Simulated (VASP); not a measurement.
# Y (P6/mmm) in VASP: further runs

Runs on Y. Level: PBEsol. Tasks: single point.

All numbers are computed with VASP 6.6.1; they aren't measurements. Logs are shortened: lines on timing, memory, paths and dates and some standing lists are left out, and cuts for length are marked.

### 1 The cell of the first run

It takes space group P6/mmm (No. 191, hexagonal). Conventional cell: a = 6.040 Å, b = 6.040 Å, c = 3.703 Å, α = 90.00°, β = 90.00°, γ = 120.00°. Within 4.9 Å of Y (site symmetry 6/mmm) lie 14 Y at 3.70 to 3.95 Å. Within 4.6 Å of Y (site symmetry -6m2) lie 11 Y at 3.49 to 3.95 Å.

This isn't the form of Y at room conditions, which is hcp.

### 2 Single point, PBEsol

Contents of INCAR:

```
PREC     = Accurate       # precision mode
ENCUT    = 500            # plane-wave cutoff, eV
EDIFF    = 1E-6           # SCF threshold, eV
ISMEAR   = 0              # smearing method
SIGMA    = 0.1            # smearing width, eV
LREAL    = False          # projectors in reciprocal space
LASPH    = True           # aspherical terms in the spheres
NELM     = 120            # most SCF steps
ALGO     = Normal         # electronic algorithm
ISIF     = 2              # what is computed and relaxed
LWAVE    = False          # write WAVECAR
LCHARG   = False          # write CHGCAR
GGA      = PS             # functional
NBANDS   = 24             # bands
GGA_COMPAT= False
```

Contents of KPOINTS:

```
regular mesh
0
Gamma
  6 6 6
```

Contents of POSCAR:

```
Y
1.0
    6.0404513334      0.0000000000      0.0000000000
   -3.0202256667      5.2311843050      0.0000000000
    0.0000000000      0.0000000000      3.7030592957
Y
3
Direct
    0.0000000000      0.0000000000      0.0000000000
    0.3333333333      0.6666666667      0.5000000000
    0.6666666667      0.3333333333      0.5000000000
```

Potentials or basis: VASP PAW PBE potentials, release 64 (Y_sv).

On the command line:

```sh
$ cat potpaw_PBE.64/Y_sv/POTCAR > POTCAR
$ mpirun -np 1 vasp_std > vasp.out
```

OUTCAR:

```text
PREC = Accurate
   ENCUT = 500
   EDIFF = 1E-6
   ISMEAR = 0
   LREAL = False
   LASPH = True
   NELM = 120
   ISIF = 2
   GGA = PS

 ion  position               nearest neighbor table
   1  0.000  0.000  0.000-   2 3.95   3 3.95   2 3.95   3 3.95   2 3.95   2 3.95   3 3.95   3 3.95
                             3 3.95   3 3.95   2 3.95   2 3.95
   2  0.333  0.667  0.500-   3 3.49   3 3.49   3 3.49   1 3.95   1 3.95   1 3.95   1 3.95   1 3.95
                             1 3.95
   3  0.667  0.333  0.500-   2 3.49   2 3.49   2 3.49   1 3.95   1 3.95   1 3.95   1 3.95   1 3.95
                             1 3.95

  LATTYP: Found a hexagonal cell.
 ALAT       =     6.0404513334
 C/A-ratio  =     0.6130434783

  Lattice vectors:

 A1 = (   6.0404513334,   0.0000000000,   0.0000000000)
 A2 = (  -3.0202256667,   5.2311843050,   0.0000000000)
 A3 = (   0.0000000000,   0.0000000000,   3.7030592957)

Analysis of symmetry for initial positions (statically):
=====================================================================
 Subroutine PRICEL returns:
 Original cell was already a primitive cell.

 Routine SETGRP: Setting up the symmetry group for a
 hexagonal supercell.

 Subroutine GETGRP returns: Found 24 space group operations
 (whereof 24 operations were pure point group operations)
 out of a pool of 24 trial point group operations.

The static configuration has the point symmetry D_6h.

Analysis of symmetry for dynamics (positions and initial velocities):
=====================================================================
 Subroutine PRICEL returns:
 Original cell was already a primitive cell.

 Routine SETGRP: Setting up the symmetry group for a
 hexagonal supercell.

 Subroutine GETGRP returns: Found 24 space group operations
 (whereof 24 operations were pure point group operations)
 out of a pool of 24 trial point group operations.

The dynamic configuration has the point symmetry D_6h.

 Subroutine INISYM returns: Found 24 space group operations
 (whereof 24 operations are pure point group operations),
 and found     1 'primitive' translations

----------------------------------------------------------------------------------------

                                     Primitive cell

  volume of cell :     117.0119

  direct lattice vectors                    reciprocal lattice vectors
     6.040451333  0.000000000  0.000000000     0.165550543  0.095580651  0.000000000
    -3.020225667  5.231184305  0.000000000     0.000000000  0.191161301  0.000000000
     0.000000000  0.000000000  3.703059296     0.000000000  0.000000000  0.270046986

  length of vectors
[... 85 lines left out ...]
   LREAL  =      F    real-space projection
   EDIFFG = 0.1E-04   stopping-criterion for IOM
   NSW    =      0    number of steps for IOM
   IBRION =     -1    ionic relax: 0-MD 1-quasi-New 2-CG
   NFREE  =      0    steps in history (QN), initial steepest desc. (CG)
   ISIF   =      2    stress and relaxation
   ISYM   =      2    0-nonsym 1-usesym 2-fastsym
   POTIM  = 0.5000    time-step for ionic-motion
   TEBEG  =    0.0;   TEEND  =   0.0 temperature during run
   PSTRESS=    0.0 pullay stress
   NELECT =      33.0000    total number of electrons
   NUPDOWN=      -1.0000    fix difference up-down
   EMIN   =  10.00;   EMAX   =-10.00  energy-range for DOS
   EFERMI =   0.00;   METHOD = LEGACY
   ISMEAR =     0;   SIGMA  =   0.10  broadening in eV -4-tet -1-fermi 0-gaus
   EFERMI_NEDOS =   21; number of points for ismear=-14 and -15
   IALGO  =     38    algorithm
   IMIX   =      4    mixing-type and parameters
     AMIX     =   0.40;   BMIX     =  1.00
     AMIX_MAG =   1.60;   BMIX_MAG =  1.00
  volume/ion in A,a.u.               =      39.00       263.21
  Fermi-wavevector in a.u.,A,eV,Ry     =   1.073584  2.028780 15.681845  1.152583
  Thomas-Fermi vector in A             =   2.209388
   LORBIT       =      0    0 simple, 1 ext, 2 COOP (PROOUT), +10 PAW based schemes
   GGA     = PS    functional components
   LHFCALC =     F    Hartree Fock is set to
   AEXX    =    0.0000 exact exchange contribution
   IVDW    =     0    specifies the selected vdW correction
   LEPSILON=     F    determine dielectric tensor
   LRPA    =     F    only Hartree local field effects (RPA)
 non-spin polarized calculation
 Gauss-broadening in eV      SIGMA  =   0.10
  energy-cutoff  :      500.00
  volume of cell :      117.01
 maximum number of plane-waves:      3018
 NGX is ok and might be reduce to    48

 number of electron      33.0000003 magnetization

 Free energy of the ion-electron system (eV)
  ---------------------------------------------------
  ext. energy  EPLUGINS =         0.00000000
  ---------------------------------------------------
  free energy    TOTEN  =       -19.66789239 eV

  energy without entropy =      -19.62915494  energy(sigma->0) =      -19.64852366

 E-fermi :   2.1055     XC(G=0):  -8.8844

 val. band max:        2.0770260360   @ k =   0.1667   0.1667   0.0000
 cond. band min:       2.1210002119   @ k =   0.5000   0.0000   0.5000
 fundamental gap:      0.0439741759
 Fermi energy:         2.1055334177

 k-point     1 :       0.0000    0.0000    0.0000
  band No.  band energies     occupation
      1     -40.9946      2.00000
      2     -40.9641      2.00000
      3     -40.9441      2.00000
      4     -21.0578      2.00000
      5     -21.0578      2.00000
      6     -20.9673      2.00000
[... 637 lines left out ...]
     23       5.0036      0.00000
     24       5.3175      0.00000

 [... further k-points ...]

------------------------ aborting loop because EDIFF is reached ----------------------------------------

  FORCE on cell =-STRESS in cart. coord.  units (eV):
  Direction    XX          YY          ZZ          XY          YZ          ZX
  --------------------------------------------------------------------------------------
  -------------------------------------------------------------------------------------
  Total       -5.3049582     -5.3049582     -4.2047556     -0.0000000      0.0000000      0.0000000
  in kB      -72.6377645    -72.6377645    -57.5733189     -0.0000000      0.0000000      0.0000000
  external PRESSURE =     -67.6162827 kB  Pullay stress =       0.0000000 kB

 VOLUME and BASIS-vectors are now :
 -----------------------------------------------------------------------------
  energy-cutoff  :      500.00
  volume of cell :      117.01
      direct lattice vectors                 reciprocal lattice vectors
     6.040451333  0.000000000  0.000000000     0.165550543  0.095580651  0.000000000
    -3.020225667  5.231184305  0.000000000     0.000000000  0.191161301  0.000000000
     0.000000000  0.000000000  3.703059296     0.000000000  0.000000000  0.270046986

 POSITION                                       TOTAL-FORCE (eV/Angst)
 -----------------------------------------------------------------------------------
      0.00000      0.00000      0.00000        -0.000000      0.000000      0.000000
     -0.00000      3.48746      1.85153         0.000000      0.000000      0.000000
      3.02023      1.74373      1.85153        -0.000000      0.000000      0.000000
 -----------------------------------------------------------------------------------
    total drift:                               -0.000000      0.000000     -0.000000

  FREE ENERGIE OF THE ION-ELECTRON SYSTEM (eV)
  ---------------------------------------------------
  free  energy   TOTEN  =       -19.6678923875 eV

  energy  without entropy=      -19.6291549382  energy(sigma->0) =      -19.64852366
```

OSZICAR:

```text
N       E                     dE             d eps       ncg     rms          rms(c)
DAV:   1     0.144661576671E+03    0.14466E+03   -0.15476E+04  1360   0.122E+03
DAV:   2    -0.676036952820E+01   -0.15142E+03   -0.14609E+03  1576   0.290E+02
DAV:   3    -0.200424001375E+02   -0.13282E+02   -0.12915E+02  2536   0.465E+01
DAV:   4    -0.206802883483E+02   -0.63789E+00   -0.63580E+00  1896   0.112E+01
DAV:   5    -0.206986133162E+02   -0.18325E-01   -0.18322E-01  2136   0.165E+00    0.372E+01
DAV:   6    -0.198848307820E+02    0.81378E+00   -0.95807E-01  1456   0.493E+00    0.225E+01
DAV:   7    -0.196828439945E+02    0.20199E+00   -0.16217E+00  1656   0.589E+00    0.208E+00
DAV:   8    -0.196691808685E+02    0.13663E-01   -0.25578E-01  1712   0.238E+00    0.112E+00
DAV:   9    -0.196686873206E+02    0.49355E-03   -0.16457E-02  2080   0.819E-01    0.514E-01
DAV:  10    -0.196680906101E+02    0.59671E-03   -0.11145E-02  1824   0.625E-01    0.242E-01
DAV:  11    -0.196678917525E+02    0.19886E-03   -0.12210E-03  1736   0.189E-01    0.565E-02
DAV:  12    -0.196678918880E+02   -0.13554E-06   -0.49124E-05  1992   0.417E-02    0.136E-02
DAV:  13    -0.196678933499E+02   -0.14619E-05   -0.75669E-06  1952   0.188E-02    0.107E-02
DAV:  14    -0.196678923875E+02    0.96239E-06   -0.17976E-06  1352   0.976E-03
   1 F= -.19667892E+02 E0= -.19648524E+02  d E =-.387374E-01
```

Wall time 3.1 min (1 thread of Intel Xeon (Emerald Rapids), shared host); peak memory 0.28 GiB.

What came out:

| Property | Result |
| --- | --- |
| Free energy | -19.6679 eV |
| Pressure | -6.8 GPa |
| Band gap on the k mesh | zero (an odd number of electrons rules out a gap without spin polarisation) |

Levels at points of the mesh, in eV from the Fermi level:
| k point | band 15 | band 16 | band 17 | band 18 | band 19 | band 20 |
| --- | --- | --- | --- | --- | --- | --- |
| (0.00, 0.00, 0.00) | -0.06 | -0.06 | -0.05 | -0.05 | 0.14 | 1.34 |
| (0.50, 0.00, 0.00) | -1.62 | 0.37 | 0.44 | 0.49 | 0.51 | 0.84 |
| (0.00, 0.00, 0.50) | -0.76 | -0.76 | -0.47 | -0.47 | 1.41 | 1.41 |
| (0.50, 0.00, 0.50) | -0.60 | -0.18 | -0.11 | 0.02 | 0.46 | 1.18 |

Caveat: the cell stands under tension; the PAW data sets were made with another functional, which shifts forces and pressure a little.

### 3 Single point, PBEsol

This run uses another cell than the first one, of 30.71 Å³/atom.

Contents of INCAR:

```
PREC = Accurate
ENCUT = 500
EDIFF = 1E-6
ISMEAR = 0
SIGMA = 0.1
LREAL = False
LASPH = True
NELM = 120
ALGO = Normal
ISIF = 2
LWAVE = False
LCHARG = False
GGA = PS
NBANDS = 24
GGA_COMPAT = False
```

KPOINTS is that of step 2.

Contents of POSCAR:

```
Y
1.0
    5.5589155887      0.0000000000      0.0000000000
   -2.7794577944      4.8141621173      0.0000000000
    0.0000000000      0.0000000000      3.4425375963
Y
3
Direct
    0.0000000000      0.0000000000      0.0000000000
    0.3333333333      0.6666666667      0.5000000000
    0.6666666667      0.3333333333      0.5000000000
```

Potentials or basis: VASP PAW PBE potentials, release 64 (Y_sv).

On the command line:

```sh
$ cat potpaw_PBE.64/Y_sv/POTCAR > POTCAR
$ mpirun -np 1 vasp_std > vasp.out
```

It took 71 s on 1 thread of Intel Xeon 8481C, shared host; peak memory 0.24 GiB.

The run converged. Its results:

```
Free energy            : -20.2904 eV
Pressure               : 0.0 GPa
Band gap on the k mesh : zero (an odd number of electrons rules out a gap without spin polarisation)
```

Stress tensor (GPa, compression positive):
```
-0.16  0.00  0.00
 0.00 -0.16  0.00
 0.00  0.00  0.22
```

Levels at points of the mesh, in eV from the Fermi level:
```
           k point  band 15  band 16  band 17  band 18  band 19  band 20
(0.00, 0.00, 0.00)     0.07     0.07     0.12     0.12     0.39     1.70
(0.50, 0.00, 0.00)    -1.93     0.32     0.46     0.48     0.93     1.19
(0.00, 0.00, 0.50)    -1.24    -1.05    -0.75    -0.75     1.72     1.72
(0.50, 0.00, 0.50)    -0.91    -0.34    -0.04     0.06     1.03     1.29
```

Caveat: the PAW data sets were made with another functional, which shifts forces and pressure a little.

The gap in the log of VASP goes by the Fermi energy; the results here count the filled bands.